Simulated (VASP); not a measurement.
# TePtS3 (Pm-3m) in VASP: further runs, part 3 of 3

VASP 6.6.1. The steps go on from the part before.

## (5) Single point, PBE, collinear spin

INCAR reads:

```
SYSTEM = TePtS3
  PREC = Accurate
  ENCUT = 520
  EDIFF = 1E-6
  ISMEAR = 0
  SIGMA = 0.1
  LREAL = .FALSE.
  LASPH = .TRUE.
  NELM = 150
  ALGO = Normal
  ISIF = 2
  LWAVE = .FALSE.
  LCHARG = .FALSE.
  ISPIN = 2
  MAGMOM = 0 1 0 0 0
  LORBIT = 11
  LMAXMIX = 4
  GGA = PE
  NBANDS = 29
```

KPOINTS reads:

```
Automatic mesh
0
G
  4 4 4
  0 0 0
```

POSCAR reads:

```
TePtS3
1.0
    4.8868412100      0.0000000000      0.0000000000
    0.0000000000      4.8868412100      0.0000000000
    0.0000000000      0.0000000000      4.8868412100
Te Pt S
1 1 3
Direct
    0.0000000000      0.0000000000      0.0000000000
    0.5000000000      0.5000000000      0.5000000000
    0.5000000000      0.0000000000      0.5000000000
    0.0000000000      0.5000000000      0.5000000000
    0.5000000000      0.5000000000      0.0000000000
```

Launch:

```sh
> cat potpaw_PBE.64/Te/POTCAR potpaw_PBE.64/Pt/POTCAR potpaw_PBE.64/S/POTCAR > POTCAR
> mpirun -np 1 vasp_std > vasp.out
```

Wall time 43 s (1 thread of Intel Xeon Platinum 8488C (Sapphire Rapids), shared host); peak memory 0.27 GiB.

It converged, with:

- Free energy: -19.3291 eV
- Pressure: -7.9 GPa
- Band gap on the k mesh: zero (filled and empty bands overlap)
- Net moment: 0.00 μB per cell
- Valence electrons inside the program's atomic spheres: Te 3.04; Pt 9.20; S 3.56

Levels at points of the mesh, in eV from the Fermi level:
Spin up:
| k point | band 13 | band 14 | band 15 | band 16 | band 17 | band 18 | band 19 | band 20 | band 21 | band 22 |
| --- | --- | --- | --- | --- | --- | --- | --- | --- | --- | --- |
| (0.00, 0.00, 0.00) | -1.48 | -1.48 | -1.48 | -1.11 | -1.11 | -1.11 | 1.26 | 1.26 | 1.26 | 1.96 |
| (0.50, 0.00, 0.00) | -1.59 | -1.30 | -1.30 | -1.29 | -0.85 | -0.85 | 0.02 | 0.82 | 0.82 | 6.94 |
| (0.50, 0.50, 0.00) | -1.24 | -1.06 | -0.43 | -0.26 | -0.26 | 0.05 | 0.88 | 0.88 | 4.09 | 7.36 |
| (0.50, 0.50, 0.50) | -1.75 | 0.08 | 0.08 | 0.08 | 1.83 | 1.83 | 1.83 | 4.12 | 4.12 | 5.99 |
Spin down:
```csv
k point,band 14,band 15,band 16,band 17,band 18,band 19,band 20,band 21
"(0.00, 0.00, 0.00)",-1.48,-1.48,-1.11,-1.11,-1.11,1.26,1.26,1.26
"(0.50, 0.00, 0.00)",-1.30,-1.30,-1.29,-0.85,-0.85,0.02,0.82,0.82
"(0.50, 0.50, 0.00)",-1.06,-0.43,-0.26,-0.26,0.05,0.88,0.88,4.09
"(0.50, 0.50, 0.50)",0.08,0.08,0.08,1.83,1.83,1.83,4.12,4.12
```

Caveat: the cell stands under tension; spin-orbit coupling is left out, which moves the levels of the heavy elements.

## (6) Relaxation of cell and atoms, PBE

This run uses another cell than the first one, of 20.88 Å³/atom.

INCAR reads:

```
SYSTEM = TePtS3
PREC = Accurate
ENCUT = 600
EDIFF = 1E-6
ISMEAR = 0
SIGMA = 0.1
LREAL = .FALSE.
LASPH = .TRUE.
NELM = 100
ALGO = Normal
ISIF = 3
LWAVE = .FALSE.
LCHARG = .FALSE.
GGA = PE
IBRION = 2
NSW = 100
EDIFFG = -0.01
```

KPOINTS reads:

```
regular mesh
0
G
  8 8 8
  0 0 0
```

Changes to POSCAR since step 5:

```diff
@@ -2,5 +2,5 @@
 1.0
-    4.8868412100      0.0000000000      0.0000000000
-    0.0000000000      4.8868412100      0.0000000000
-    0.0000000000      0.0000000000      4.8868412100
+    4.7088368237      0.0000000000      0.0000000000
+    0.0000000000      4.7088368237      0.0000000000
+    0.0000000000      0.0000000000      4.7088368237
 Te Pt S
```

Potentials or basis: VASP PAW PBE potentials, release 64 (Te, Pt, S).

Launch:

```sh
> cat potpaw_PBE.64/Te/POTCAR potpaw_PBE.64/Pt/POTCAR potpaw_PBE.64/S/POTCAR > POTCAR
> mpirun -np 1 vasp_std > vasp.out
```

OUTCAR:

```text
SYSTEM = TePtS3
   PREC = Accurate
   ENCUT = 600
   EDIFF = 1E-6
   ISMEAR = 0
   LREAL = .FALSE.
   LASPH = .TRUE.
   NELM = 100
   ISIF = 3
   GGA = PE
   IBRION = 2
   NSW = 100
   EDIFFG = -0.01

 ion  position               nearest neighbor table
   1  0.000  0.000  0.000-
   2  0.500  0.500  0.500-   3 2.35   4 2.35   5 2.35   5 2.35   3 2.35   4 2.35
   3  0.500  0.000  0.500-   2 2.35   2 2.35
   4  0.000  0.500  0.500-   2 2.35   2 2.35
   5  0.500  0.500  0.000-   2 2.35   2 2.35

  LATTYP: Found a simple cubic cell.
 ALAT       =     4.7088368237

  Lattice vectors:

 A1 = (   4.7088368237,   0.0000000000,   0.0000000000)
 A2 = (   0.0000000000,   4.7088368237,   0.0000000000)
 A3 = (   0.0000000000,   0.0000000000,   4.7088368237)

Analysis of symmetry for initial positions (statically):
=====================================================================
 Subroutine PRICEL returns:
 Original cell was already a primitive cell.

 Routine SETGRP: Setting up the symmetry group for a
[... 176 lines left out ...]
 E-fermi :   6.0848     XC(G=0): -10.3755

 val. band max:        6.0845400141   @ k =   0.5000   0.5000   0.1250
 cond. band min:       6.1058429607   @ k =   0.5000   0.3750   0.3750
 fundamental gap:      0.0213029466
 Fermi energy:         6.0848050173

 k-point     1 :       0.0000    0.0000    0.0000
  band No.  band energies     occupation
      1      -8.2950      2.00000
      2      -6.2822      2.00000
      3      -6.2822      2.00000
      4      -3.9877      2.00000
      5       1.1984      2.00000
      6       1.1984      2.00000
[... 565 lines left out ...]
     20       7.3846      0.00000
     21      10.2325      0.00000

 [... further k-points ...]

------------------------ aborting loop because EDIFF is reached ----------------------------------------

  FORCE on cell =-STRESS in cart. coord.  units (eV):
  Direction    XX          YY          ZZ          XY          YZ          ZX
  --------------------------------------------------------------------------------------
  -------------------------------------------------------------------------------------
  Total        0.0342919      0.0342919      0.0342919      0.0000000     -0.0000000      0.0000000
  in kB        0.5262130      0.5262130      0.5262130      0.0000000     -0.0000000      0.0000000
  external PRESSURE =       0.5262130 kB  Pullay stress =       0.0000000 kB

 VOLUME and BASIS-vectors are now :
 -----------------------------------------------------------------------------
  energy-cutoff  :      600.00
  volume of cell :      104.41
      direct lattice vectors                 reciprocal lattice vectors
     4.708836824  0.000000000  0.000000000     0.212366671  0.000000000  0.000000000
     0.000000000  4.708836824  0.000000000     0.000000000  0.212366671  0.000000000
     0.000000000  0.000000000  4.708836824     0.000000000  0.000000000  0.212366671

 POSITION                                       TOTAL-FORCE (eV/Angst)
 -----------------------------------------------------------------------------------
      0.00000      0.00000      0.00000         0.000000      0.000000      0.000000
      2.35442      2.35442      2.35442         0.000000      0.000000      0.000000
      2.35442      0.00000      2.35442         0.000000      0.000000      0.000000
      0.00000      2.35442      2.35442         0.000000      0.000000      0.000000
      2.35442      2.35442      0.00000         0.000000      0.000000      0.000000
 -----------------------------------------------------------------------------------
    total drift:                                0.000000     -0.000000     -0.000000

  FREE ENERGIE OF THE ION-ELECTRON SYSTEM (eV)
  ---------------------------------------------------
  free  energy   TOTEN  =       -19.3461728410 eV

  energy  without entropy=      -19.3173207955  energy(sigma->0) =      -19.33174682

 reached required accuracy - stopping structural energy minimisation
```

Run time: 62 s. Hardware: 1 thread of Intel Xeon Platinum 8488C (Sapphire Rapids), shared host; peak memory 0.3 GiB.

What came out:

```
Free energy             : -19.3462 eV
Pressure after relaxing : 0.1 GPa
Band gap on the k mesh  : zero (bands 17 and 18 overlap by 3.59 eV)
```

Final structure:
```cif
data_structure
_symmetry_space_group_name_H-M 'P 1'
_symmetry_Int_Tables_number 1
_cell_length_a 4.7088
_cell_length_b 4.7088
_cell_length_c 4.7088
_cell_angle_alpha 90.000
_cell_angle_beta 90.000
_cell_angle_gamma 90.000
_cell_volume 104.41
loop_
_atom_site_label
_atom_site_type_symbol
_atom_site_fract_x
_atom_site_fract_y
_atom_site_fract_z
_atom_site_occupancy
Te1 Te 0.00000 0.00000 0.00000 1
Pt1 Pt 0.50000 0.50000 0.50000 1
S1 S 0.50000 0.00000 0.50000 1
S2 S 0.00000 0.50000 0.50000 1
S3 S 0.50000 0.50000 0.00000 1
```

Levels at points of the mesh, in eV from the Fermi level:
```
           k point  band 13  band 14  band 15  band 16  band 17  band 18  band 19  band 20  band 21
(0.00, 0.00, 0.00)    -1.59    -1.59    -1.59    -1.28    -1.28    -1.28     1.61     1.61     1.61
(0.50, 0.00, 0.00)    -1.69    -1.48    -1.46    -1.46    -0.93    -0.93     0.41     1.04     1.04
(0.50, 0.50, 0.00)    -1.21    -1.19    -0.44    -0.27    -0.27     0.13     1.14     1.14     4.88
(0.50, 0.50, 0.50)    -2.00     0.17     0.17     0.17     2.31     2.31     2.31     4.93     4.93
```

Caveat: the relaxation stopped at its first step, so nothing moved; spin-orbit coupling is left out, which moves the levels of the heavy elements.

## (7) Overview

| task | spin | cell | k mesh | cutoff (eV) | gap on the mesh (eV) | pressure (GPa) | moment (μB) |
| --- | --- | --- | --- | --- | --- | --- | --- |
| relaxation of cell and atoms | off | relaxed from a = 4.887 Å, 5 atoms | 4 × 4 × 4 | 600 | none | 0.0 | - |
| single point | off | a = 4.712 Å, 5 atoms | 8 × 8 × 8 | 520 | none | -0.2 | - |
| single point | collinear | a = 4.709 Å, 5 atoms | 4 × 4 × 4 | 520 | none | -0.3 | 0.00 |
| single point | collinear | a = 4.887 Å, 5 atoms | 4 × 4 × 4 | 520 | none | -7.9 | 0.00 |
| relaxation of cell and atoms | off | relaxed from a = 4.709 Å, 5 atoms | 8 × 8 × 8 | 600 | none | 0.1 | - |

Alike in all rows: level PBE; potentials or basis VASP PAW PBE potentials, release 64 (Te, Pt, S); smearing gaussian 0.1 eV.

Caveats: spin-orbit coupling is left out, which moves the levels of the heavy elements; the cell stands under tension (at least some runs); the relaxation stopped at its first step, so nothing moved (at least some runs).

Absolute energies hang on the potentials; compare differences alone.

The gap in the log of VASP goes by the Fermi energy; the results here count the filled bands.